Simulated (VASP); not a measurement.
# CaBe (P-6m2) in VASP: relaxation of cell and atoms with PBE

Aim: the relaxation of cell and atoms of CaBe with PBE.

Everything below comes from runs of VASP 6.6.1. Logs are shortened: lines on timing, memory, paths and dates and some standing lists are left out, and cuts for length are marked.

### 1 The cell of the first run

Symmetry: P-6m2, No. 187, hexagonal system. Conventional cell: a = 3.872 Å, b = 3.872 Å, c = 3.922 Å, α = 90.00°, β = 90.00°, γ = 120.00°. Within 4.0 Å of Ca (site symmetry -6m2) lie 6 Be at 2.97 Å and 8 Ca at 3.87 to 3.92 Å. Within 4.0 Å of Be (site symmetry -6m2) lie 6 Ca at 2.97 Å and 8 Be at 3.87 to 3.92 Å.

### 2 Relaxation of cell and atoms, PBE

Contents of INCAR:

```
SYSTEM = CaBe
PREC = Accurate
ENCUT = 600
EDIFF = 1E-6
ISMEAR = 0
SIGMA = 0.1
LREAL = .FALSE.
LASPH = .TRUE.
NELM = 60
ALGO = Fast
ISIF = 3
LWAVE = .FALSE.
LCHARG = .FALSE.
GGA = PE
IBRION = 2
NSW = 100
EDIFFG = -0.01
```

Contents of KPOINTS:

```
regular mesh
0
G
  18 18 14
  0 0 0
```

Contents of POSCAR:

```
CaBe
1.0
    3.8722978571      0.0000000000      0.0000000000
   -1.9361489285      3.3535083152      0.0000000000
    0.0000000000      0.0000000000      3.9222937435
Ca Be
1 1
Direct
    0.0000000000      0.0000000000      0.0000000000
    0.6666666667      0.3333333333      0.5000000000
```

Potentials or basis: VASP PAW PBE potentials, release 64 (Ca_sv, Be).

Run with:

```sh
cat potpaw_PBE.64/Ca_sv/POTCAR potpaw_PBE.64/Be/POTCAR > POTCAR
mpirun -np 1 vasp_std > vasp.out
```

OUTCAR:

```text
SYSTEM = CaBe
   PREC = Accurate
   ENCUT = 600
   EDIFF = 1E-6
   ISMEAR = 0
   LREAL = .FALSE.
   LASPH = .TRUE.
   NELM = 60
   ISIF = 3
   GGA = PE
   IBRION = 2
   NSW = 100
   EDIFFG = -0.01

 ion  position               nearest neighbor table
   1  0.000  0.000  0.000-
   2  0.667  0.333  0.500-

  LATTYP: Found a hexagonal cell.
 ALAT       =     3.8722978571
 C/A-ratio  =     1.0129111675

  Lattice vectors:

 A1 = (   3.8722978571,   0.0000000000,   0.0000000000)
 A2 = (  -1.9361489285,   3.3535083152,   0.0000000000)
 A3 = (   0.0000000000,   0.0000000000,   3.9222937435)

Analysis of symmetry for initial positions (statically):
=====================================================================
 Subroutine PRICEL returns:
 Original cell was already a primitive cell.

 Routine SETGRP: Setting up the symmetry group for a
 hexagonal supercell.

 Subroutine GETGRP returns: Found 12 space group operations
 (whereof 12 operations were pure point group operations)
 out of a pool of 24 trial point group operations.

The static configuration has the point symmetry D_3h.

Analysis of symmetry for dynamics (positions and initial velocities):
=====================================================================
 Subroutine PRICEL returns:
 Original cell was already a primitive cell.

 Routine SETGRP: Setting up the symmetry group for a
 hexagonal supercell.

 Subroutine GETGRP returns: Found 12 space group operations
 (whereof 12 operations were pure point group operations)
 out of a pool of 24 trial point group operations.

The dynamic configuration has the point symmetry D_3h.

 Subroutine INISYM returns: Found 12 space group operations
 (whereof 12 operations are pure point group operations),
 and found     1 'primitive' translations

----------------------------------------------------------------------------------------

                                     Primitive cell

  volume of cell :      50.9341

  direct lattice vectors                    reciprocal lattice vectors
     3.872297857  0.000000000  0.000000000     0.258244597  0.149097588  0.000000000
    -1.936148928  3.353508315  0.000000000     0.000000000  0.298195175  0.000000000
     0.000000000  0.000000000  3.922293744     0.000000000  0.000000000  0.254952858

  length of vectors
     3.872297857  3.872297857  3.922293744     0.298195175  0.298195175  0.254952858

  position of ions in fractional coordinates (direct lattice)
     0.000000000  0.000000000  0.000000000
     0.666666667  0.333333333  0.500000000

  ion indices of the primitive-cell ions
   primitive index   ion index
                 1           1
                 2           2

----------------------------------------------------------------------------------------

 KPOINTS: regular mesh

Automatic generation of k-mesh.
 Grid dimensions read from file:
 generate k-points for:   18   18   14

 Generating k-lattice:

  Cartesian coordinates                     Fractional coordinates (reciprocal lattice)
     0.014346922  0.008283199  0.000000000     0.055555556  0.000000000  0.000000000
     0.000000000  0.016566399  0.000000000     0.000000000  0.055555556  0.000000000
     0.000000000  0.000000000  0.018210918     0.000000000  0.000000000  0.071428571

  Length of vectors
     0.016566399  0.016566399  0.018210918

  Shift w.r.t. Gamma in fractional coordinates (k-lattice)
     0.000000000  0.000000000  0.000000000

 Subroutine IBZKPT returns following result:
 ===========================================

 Found    296 irreducible k-points:

 Following reciprocal coordinates:
            Coordinates               Weight
  0.000000  0.000000  0.000000      1.000000
  0.055556 -0.000000  0.000000      6.000000
  0.111111 -0.000000  0.000000      6.000000
  0.166667  0.000000  0.000000      6.000000
  0.222222  0.000000  0.000000      6.000000
  0.277778  0.000000  0.000000      6.000000
[... 16 lines left out ...]
  0.333333  0.111111  0.000000     12.000000
  0.388889  0.111111  0.000000     12.000000
 [... further k-points ...]
   k-points           NKPTS =    296   k-points in BZ     NKDIM =    296   number of bands    NBANDS=     10
   number of dos      NEDOS =    301   number of ions     NIONS =      2
   total plane-waves  NPLWV =  32768
   dimension x,y,z NGX =    32 NGY =   32 NGZ =   32
   dimension x,y,z NGXF=    64 NGYF=   64 NGZF=   64
   ions per type =               1   1
   NGX,Y,Z   is equivalent  to a cutoff of  13.74, 13.74, 13.56 a.u.
   NGXF,Y,Z  is equivalent  to a cutoff of  27.48, 27.48, 27.13 a.u.
 SYSTEM =  CaBe
   PREC   = accura    normal or accurate (medium, high low for compatibility)
   ISTART =      0    job   : 0-new  1-cont  2-samecut
   ICHARG =      2    charge: 1-file 2-atom 10-const
   ISPIN  =      1    spin polarized calculation?
   LNONCOLLINEAR =      F non collinear calculations
   LSORBIT =      F    spin-orbit coupling
   LASPH  =      T    aspherical Exc in radial PAW
   ENCUT  =  600.0 eV  44.10 Ry    6.64 a.u.   7.73  7.73  7.83*2*pi/ulx,y,z
   NELM   =     60;   NELMIN=  2; NELMDL= -5     # of ELM steps
   EDIFF  = 0.1E-05   stopping-criterion for ELM
   LREAL  =      F    real-space projection
   EDIFFG = -.1E-01   stopping-criterion for IOM
   NSW    =    100    number of steps for IOM
   IBRION =      2    ionic relax: 0-MD 1-quasi-New 2-CG
   NFREE  =      1    steps in history (QN), initial steepest desc. (CG)
   ISIF   =      3    stress and relaxation
   ISYM   =      2    0-nonsym 1-usesym 2-fastsym
   POTIM  = 0.5000    time-step for ionic-motion
   TEBEG  =    0.0;   TEEND  =   0.0 temperature during run
   PSTRESS=    0.0 pullay stress
   NELECT =      12.0000    total number of electrons
   NUPDOWN=      -1.0000    fix difference up-down
   EMIN   =  10.00;   EMAX   =-10.00  energy-range for DOS
   EFERMI =   0.00;   METHOD = LEGACY
   ISMEAR =     0;   SIGMA  =   0.10  broadening in eV -4-tet -1-fermi 0-gaus
   EFERMI_NEDOS =   21; number of points for ismear=-14 and -15
   IALGO  =     68    algorithm
   IMIX   =      4    mixing-type and parameters
     AMIX     =   0.40;   BMIX     =  1.00
     AMIX_MAG =   1.60;   BMIX_MAG =  1.00
  volume/ion in A,a.u.               =      25.47       171.86
  Fermi-wavevector in a.u.,A,eV,Ry     =   1.011112  1.910724 13.909875  1.022347
  Thomas-Fermi vector in A             =   2.144142
   LORBIT       =      0    0 simple, 1 ext, 2 COOP (PROOUT), +10 PAW based schemes
   GGA     = PE    functional components
   LHFCALC =     F    Hartree Fock is set to
   AEXX    =    0.0000 exact exchange contribution
   IVDW    =     0    specifies the selected vdW correction
   LEPSILON=     F    determine dielectric tensor
   LRPA    =     F    only Hartree local field effects (RPA)
 conjugate gradient relaxation of ions
 non-spin polarized calculation
 RMM-DIIS sequential band-by-band and
 Gauss-broadening in eV      SIGMA  =   0.10
  energy-cutoff  :      600.00
  volume of cell :       50.93
 maximum number of plane-waves:      1728
 NGX is ok and might be reduce to    32

--------------------------------------- Ionic step        1  -------------------------------------------

 number of electron      12.0000002 magnetization

 Free energy of the ion-electron system (eV)
  ---------------------------------------------------
  ext. energy  EPLUGINS =         0.00000000
  ---------------------------------------------------
  free energy    TOTEN  =        -4.28500706 eV

  energy without entropy =       -4.27723906  energy(sigma->0) =       -4.28112306

------------------------ aborting loop because EDIFF is reached ----------------------------------------

  FORCE on cell =-STRESS in cart. coord.  units (eV):
  Direction    XX          YY          ZZ          XY          YZ          ZX
  --------------------------------------------------------------------------------------
  -------------------------------------------------------------------------------------
  Total        0.0304223      0.0304223      0.0417080      0.0000000     -0.0000000      0.0000000
  in kB        0.9569601      0.9569601      1.3119620      0.0000000     -0.0000000      0.0000000
  external PRESSURE =       1.0752941 kB  Pullay stress =       0.0000000 kB
[... 57 lines left out ...]
  energy  without entropy=       -4.2773207092  energy(sigma->0) =       -4.28120466

--------------------------------------- Ionic step        3  -------------------------------------------

 number of electron      12.0000002 magnetization

 Free energy of the ion-electron system (eV)
  ---------------------------------------------------
  ext. energy  EPLUGINS =         0.00000000
  ---------------------------------------------------
  free energy    TOTEN  =        -4.28510613 eV

  energy without entropy =       -4.27733826  energy(sigma->0) =       -4.28122220

 E-fermi :   2.1562     XC(G=0):  -8.3213

 val. band max:        2.1532280876   @ k =   0.1667   0.0000   0.2143
 cond. band min:       2.1565946128   @ k =   0.3889   0.0556   0.3571
 fundamental gap:      0.0033665252
 Fermi energy:         2.1561513448

 k-point     1 :       0.0000    0.0000    0.0000
  band No.  band energies     occupation
      1     -38.8410      2.00000
      2     -19.8423      2.00000
      3     -19.8017      2.00000
      4     -19.8017      2.00000
      5      -3.1666      2.00000
      6       3.4906      0.00000
      7       4.1646      0.00000
      8       4.1646      0.00000
      9       4.6142      0.00000
     10       6.7004      0.00000
[... 287 lines left out ...]
 k-point    24 :       0.3889    0.1111    0.0000
  band No.  band energies     occupation
      1     -38.8300      2.00000
      2     -19.9229      2.00000
      3     -19.8409      2.00000
      4     -19.8247      2.00000
      5      -0.8122      2.00000
      6       0.6630      2.00000
      7       3.1916      0.00000
      8       3.7549      0.00000
      9       5.0962      0.00000
     10       6.1269      0.00000

 [... further k-points ...]

------------------------ aborting loop because EDIFF is reached ----------------------------------------

  FORCE on cell =-STRESS in cart. coord.  units (eV):
  Direction    XX          YY          ZZ          XY          YZ          ZX
  --------------------------------------------------------------------------------------
  -------------------------------------------------------------------------------------
  Total        0.0071520      0.0071520      0.0122911      0.0000000     -0.0000000     -0.0000000
  in kB        0.2241710      0.2241710      0.3852466      0.0000000     -0.0000000     -0.0000000
  external PRESSURE =       0.2778629 kB  Pullay stress =       0.0000000 kB
[... 17 lines left out ...]
  FREE ENERGIE OF THE ION-ELECTRON SYSTEM (eV)
  ---------------------------------------------------
  free  energy   TOTEN  =        -4.2851061346 eV

  energy  without entropy=       -4.2773382587  energy(sigma->0) =       -4.28122220

 reached required accuracy - stopping structural energy minimisation
```

Wall time 2.9 min (1 thread of Intel Xeon 8481C, shared host); peak memory 0.37 GiB.

What came out:

```
Free energy                           : -4.2851 eV
Relaxed volume                        : 25.56 Å³/atom
Relaxed cell                          : a = 3.876 Å, b = 3.876 Å, c = 3.928 Å, α = 90.00°, β = 90.00°, γ = 120.00°
Space group after relaxing (to 0.1 Å) : P-6m2 (No. 187)
Energy gained by relaxing             : 0.0 meV/atom
Ionic steps                           : 3
Pressure after relaxing               : 0.0 GPa
Band gap on the k mesh                : zero (bands 6 and 7 overlap by 2.11 eV)
```

Final structure:
```xyz
2
Lattice="3.8764 0.0000 0.0000 -1.9382 3.3571 0.0000 0.0000 0.0000 3.9280" Properties=species:S:1:pos:R:3 pbc="T T T"
Ca    0.0000    0.0000    0.0000
Be    1.9382    1.1190    1.9640
```
